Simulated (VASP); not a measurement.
# MgS (Fm-3m) in VASP: a series of runs

Runs on MgS. Level: PBEsol. Tasks: single point.

All numbers are computed with VASP 6.6.1; they aren't measurements. Logs are shortened: lines on timing, memory, paths and dates and some standing lists are left out, and cuts for length are marked.

### Step 1. The cell of the first run

It takes space group Fm-3m (No. 225, cubic). Conventional cell: a = 5.182 Å, b = 5.182 Å, c = 5.182 Å, α = 90.00°, β = 90.00°, γ = 90.00°. Mg (site symmetry m-3m) has 6 S at 2.59 Å within 3.4 Å. Within 3.4 Å of S (site symmetry m-3m) lie 6 Mg at 2.59 Å.

### Step 2. Single point, PBEsol

Input file INCAR:

```
SYSTEM = MgS
  PREC = Accurate
  ENCUT = 600
  EDIFF = 1E-6
  ISMEAR = 0
  SIGMA = 0.1
  LREAL = .False.
  LASPH = .True.
  NELM = 120
  ALGO = Normal
  ISIF = 2
  LWAVE = .False.
  LCHARG = .False.
  GGA = PS
  NBANDS = 16
  GGA_COMPAT = .False.
```

Input file KPOINTS:

```
Automatic mesh
0
Gamma
  6 6 4
  0 0 0
```

Input file POSCAR:

```
MgS
1.0
    3.6641017307      0.0000000000      0.0000000000
    0.0000000000      3.6641017307      0.0000000000
    0.0000000000      0.0000000000      5.1818223535
Mg S
2 2
Direct
    0.0000000000      0.0000000000      0.0000000000
    0.5000000000      0.5000000000      0.5000000000
    0.5000000000      0.5000000000      0.0000000000
    0.0000000000      0.0000000000      0.5000000000
```

Potentials or basis: VASP PAW PBE potentials, release 64 (Mg, S).

On the command line:

```
$ cat potpaw_PBE.64/Mg/POTCAR potpaw_PBE.64/S/POTCAR > POTCAR
$ mpirun -np 1 vasp_std > vasp.out
```

OUTCAR:

```text
SYSTEM = MgS
   PREC = Accurate
   ENCUT = 600
   EDIFF = 1E-6
   ISMEAR = 0
   LREAL = .False.
   LASPH = .True.
   NELM = 120
   ISIF = 2
   GGA = PS

 ion  position               nearest neighbor table
   1  0.000  0.000  0.000-   4 2.59   4 2.59   3 2.59   3 2.59   3 2.59   3 2.59
   2  0.500  0.500  0.500-   3 2.59   3 2.59   4 2.59   4 2.59   4 2.59   4 2.59
   3  0.500  0.500  0.000-   2 2.59   2 2.59   1 2.59   1 2.59   1 2.59   1 2.59
   4  0.000  0.000  0.500-   1 2.59   1 2.59   2 2.59   2 2.59   2 2.59   2 2.59

  LATTYP: Found a simple tetragonal cell.
 ALAT       =     3.6641017307
 C/A-ratio  =     1.4142135602

  Lattice vectors:

 A1 = (   3.6641017307,   0.0000000000,   0.0000000000)
 A2 = (   0.0000000000,   3.6641017307,   0.0000000000)
 A3 = (   0.0000000000,   0.0000000000,   5.1818223535)

Analysis of symmetry for initial positions (statically):
=====================================================================
 Subroutine PRICEL returns following result:

  LATTYP: Found a face centered cubic cell.
 ALAT       =     5.1818223575

  Lattice vectors:

 A1 = (  -1.8320508654,  -1.8320508654,  -2.5909111768)
 A2 = (   1.8320508654,  -1.8320508654,  -2.5909111768)
 A3 = (   0.0000000000,  -3.6641017307,  -0.0000000000)

   2 primitive cells build up your supercell.

 Routine SETGRP: Setting up the symmetry group for a
 simple tetragonal supercell.

 Subroutine GETGRP returns: Found 16 space group operations
 (whereof 16 operations were pure point group operations)
 out of a pool of 16 trial point group operations.

The static configuration has the point symmetry D_4h.

Analysis of symmetry for dynamics (positions and initial velocities):
=====================================================================
 Subroutine PRICEL returns following result:

  LATTYP: Found a face centered cubic cell.
 ALAT       =     5.1818223575

  Lattice vectors:

 A1 = (  -1.8320508654,  -1.8320508654,  -2.5909111768)
 A2 = (   1.8320508654,  -1.8320508654,  -2.5909111768)
 A3 = (   0.0000000000,  -3.6641017307,  -0.0000000000)

   2 primitive cells build up your supercell.

 Routine SETGRP: Setting up the symmetry group for a
 simple tetragonal supercell.

 Subroutine GETGRP returns: Found 16 space group operations
[... 101 lines left out ...]
   ENCUT  =  600.0 eV  44.10 Ry    6.64 a.u.   7.32  7.32 10.35*2*pi/ulx,y,z
   NELM   =    120;   NELMIN=  2; NELMDL= -5     # of ELM steps
   EDIFF  = 0.1E-05   stopping-criterion for ELM
   LREAL  =      F    real-space projection
   EDIFFG = 0.1E-04   stopping-criterion for IOM
   NSW    =      0    number of steps for IOM
   IBRION =     -1    ionic relax: 0-MD 1-quasi-New 2-CG
   NFREE  =      0    steps in history (QN), initial steepest desc. (CG)
   ISIF   =      2    stress and relaxation
   ISYM   =      2    0-nonsym 1-usesym 2-fastsym
   POTIM  = 0.5000    time-step for ionic-motion
   TEBEG  =    0.0;   TEEND  =   0.0 temperature during run
   PSTRESS=    0.0 pullay stress
   NELECT =      16.0000    total number of electrons
   NUPDOWN=      -1.0000    fix difference up-down
   EMIN   =  10.00;   EMAX   =-10.00  energy-range for DOS
   EFERMI =   0.00;   METHOD = LEGACY
   ISMEAR =     0;   SIGMA  =   0.10  broadening in eV -4-tet -1-fermi 0-gaus
   EFERMI_NEDOS =   21; number of points for ismear=-14 and -15
   IALGO  =     38    algorithm
   IMIX   =      4    mixing-type and parameters
     AMIX     =   0.40;   BMIX     =  1.00
     AMIX_MAG =   1.60;   BMIX_MAG =  1.00
  volume/ion in A,a.u.               =      17.39       117.37
  Fermi-wavevector in a.u.,A,eV,Ry     =   1.003019  1.895430 13.688090  1.006046
  Thomas-Fermi vector in A             =   2.135543
   LORBIT       =      0    0 simple, 1 ext, 2 COOP (PROOUT), +10 PAW based schemes
   GGA     = PS    functional components
   LHFCALC =     F    Hartree Fock is set to
   AEXX    =    0.0000 exact exchange contribution
   IVDW    =     0    specifies the selected vdW correction
   LEPSILON=     F    determine dielectric tensor
   LRPA    =     F    only Hartree local field effects (RPA)
 non-spin polarized calculation
 Gauss-broadening in eV      SIGMA  =   0.10
  energy-cutoff  :      600.00
  volume of cell :       69.57
 maximum number of plane-waves:      2373
 NGX is ok and might be reduce to    30

 number of electron      16.0000002 magnetization

 Free energy of the ion-electron system (eV)
  ---------------------------------------------------
  ext. energy  EPLUGINS =         0.00000000
  ---------------------------------------------------
  free energy    TOTEN  =       -18.14932518 eV

  energy without entropy =      -18.14932518  energy(sigma->0) =      -18.14932518

 E-fermi :   4.2170     XC(G=0):  -9.8878

 val. band max:        3.7885749258   @ k =   0.0000   0.0000   0.0000
 cond. band min:       6.5166108867   @ k =   0.0000   0.0000   0.0000
 fundamental gap:      2.7280359609
 Fermi energy:         4.2169667645

 k-point     1 :       0.0000    0.0000    0.0000
  band No.  band energies     occupation
      1      -8.9665      2.00000
      2      -7.2197      2.00000
      3      -0.5391      2.00000
      4       2.0517      2.00000
      5       2.0517      2.00000
      6       3.7884      2.00000
[... 433 lines left out ...]
      3      -1.1735      2.00000
      4      -1.1735      2.00000
      5       3.1748      2.00000
      6       3.1748      2.00000
[... 8 lines left out ...]
     15      13.9883      0.00000
     16      13.9883      0.00000

 [... further k-points ...]

------------------------ aborting loop because EDIFF is reached ----------------------------------------

  FORCE on cell =-STRESS in cart. coord.  units (eV):
  Direction    XX          YY          ZZ          XY          YZ          ZX
  --------------------------------------------------------------------------------------
  -------------------------------------------------------------------------------------
  Total       -0.0857473     -0.0857473     -0.1059100      0.0000000      0.0000000      0.0000000
  in kB       -1.9747569     -1.9747569     -2.4391023      0.0000000      0.0000000      0.0000000
  external PRESSURE =      -2.1295387 kB  Pullay stress =       0.0000000 kB

 VOLUME and BASIS-vectors are now :
 -----------------------------------------------------------------------------
  energy-cutoff  :      600.00
  volume of cell :       69.57
      direct lattice vectors                 reciprocal lattice vectors
     3.664101731  0.000000000  0.000000000     0.272918187  0.000000000  0.000000000
     0.000000000  3.664101731  0.000000000     0.000000000  0.272918187  0.000000000
     0.000000000  0.000000000  5.181822354     0.000000000  0.000000000  0.192982301

 POSITION                                       TOTAL-FORCE (eV/Angst)
 -----------------------------------------------------------------------------------
      0.00000      0.00000      0.00000        -0.000000     -0.000000      0.000000
      1.83205      1.83205      2.59091        -0.000000     -0.000000     -0.000000
      1.83205      1.83205      0.00000         0.000000      0.000000     -0.000000
      0.00000      0.00000      2.59091        -0.000000     -0.000000      0.000000
 -----------------------------------------------------------------------------------
    total drift:                                0.000000      0.000000      0.000000

  FREE ENERGIE OF THE ION-ELECTRON SYSTEM (eV)
  ---------------------------------------------------
  free  energy   TOTEN  =       -18.1493251792 eV

  energy  without entropy=      -18.1493251791  energy(sigma->0) =      -18.14932518
```

OSZICAR:

```text
N       E                     dE             d eps       ncg     rms          rms(c)
DAV:   1     0.640615205608E+02    0.64062E+02   -0.69422E+03   960   0.934E+02
DAV:   2    -0.135522846976E+02   -0.77614E+02   -0.69700E+02  1376   0.147E+02
DAV:   3    -0.188325100909E+02   -0.52802E+01   -0.52613E+01  1288   0.413E+01
DAV:   4    -0.188828901840E+02   -0.50380E-01   -0.50374E-01  1176   0.495E+00
DAV:   5    -0.188836149061E+02   -0.72472E-03   -0.72471E-03  1280   0.601E-01    0.589E+00
DAV:   6    -0.182357825457E+02    0.64783E+00   -0.85550E-01  1024   0.442E+00    0.428E+00
DAV:   7    -0.181547293969E+02    0.81053E-01   -0.29060E-01  1128   0.260E+00    0.261E+00
DAV:   8    -0.181502800592E+02    0.44493E-02   -0.24235E-02  1160   0.891E-01    0.118E+00
DAV:   9    -0.181493323440E+02    0.94772E-03   -0.17871E-03  1120   0.262E-01    0.249E-01
DAV:  10    -0.181493243038E+02    0.80402E-05   -0.30984E-04  1192   0.844E-02    0.216E-02
DAV:  11    -0.181493251792E+02   -0.87538E-06   -0.75715E-06  1192   0.156E-02
   1 F= -.18149325E+02 E0= -.18149325E+02  d E =-.129110E-10
```

stdout:

```text
POSCAR found type information on POSCAR MgS
 POSCAR found :  2 types and       4 ions
 scaLAPACK will be used
 -----------------------------------------------------------------------------
|                                                                             |
|                                                                             |
|     You enforced a specific xc type in the INCAR file but a different       |
|     I HOPE YOU KNOW WHAT YOU ARE DOING!                                     |
|                                                                             |
 -----------------------------------------------------------------------------

 LDA part: xc-table for (Slater+PW92), standard interpolation
 POSCAR, INCAR and KPOINTS ok, starting setup
 FFT: planning ... GRIDC
 FFT: planning ... GRID_SOFT
 FFT: planning ... GRID
 WAVECAR not read
 entering main loop
```

Wall time 42 s (1 thread of Intel Xeon 8481C, shared host); peak memory 0.2 GiB.

What came out:

| Item | Value |
| --- | --- |
| Free energy | -18.1493 eV |
| Pressure | -0.2 GPa |
| Band gap on the k mesh | 2.73 eV |

Caveat: the PAW data sets were made with another functional, which shifts forces and pressure a little. A k mesh can miss the band edges.

(Part 1 of 2 ends here.)
